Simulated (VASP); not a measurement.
GaAs, 2 atoms in the cell. The structure is cubic, space group F-43m (No. 216). Conventional cell: a = 5.860 Å, b = 5.860 Å, c = 5.860 Å, α = 90.00°, β = 90.00°, γ = 90.00°. Ga (site symmetry -43m) has 4 As at 2.54 Å within 3.3 Å. As (site symmetry -43m) has 4 Ga at 2.54 Å within 3.3 Å. 

* Program: VASP 6.6.1
* Task: single point
* Functional: PBE
* Potentials or basis: VASP PAW PBE potentials, release 64 (Ga_d, As)
* Cutoff: 500 eV
* k mesh: 12 × 12 × 12
* Occupations: gaussian, width 0.02 eV
* Spin: no spin polarisation
* Dipole correction: no
* Further INCAR settings: ALGO = Normal; EDIFF = 1e-06; NBANDS = 16

Potentials or basis: VASP PAW PBE potentials, release 64 (Ga_d, As).

Run with:

```console
$ cat potpaw_PBE.64/Ga_d/POTCAR potpaw_PBE.64/As/POTCAR > POTCAR
$ mpirun -np 1 vasp_std > vasp.out
```

Hardware: 1 thread of Intel Xeon 8481C, with other jobs on the host.

Question: How long does it take, and how much memory?

Answer: It took 37 s on 1 thread of Intel Xeon 8481C (shared host), peak memory 0.21 GiB. Counts: scf iterations 12, k points 72.
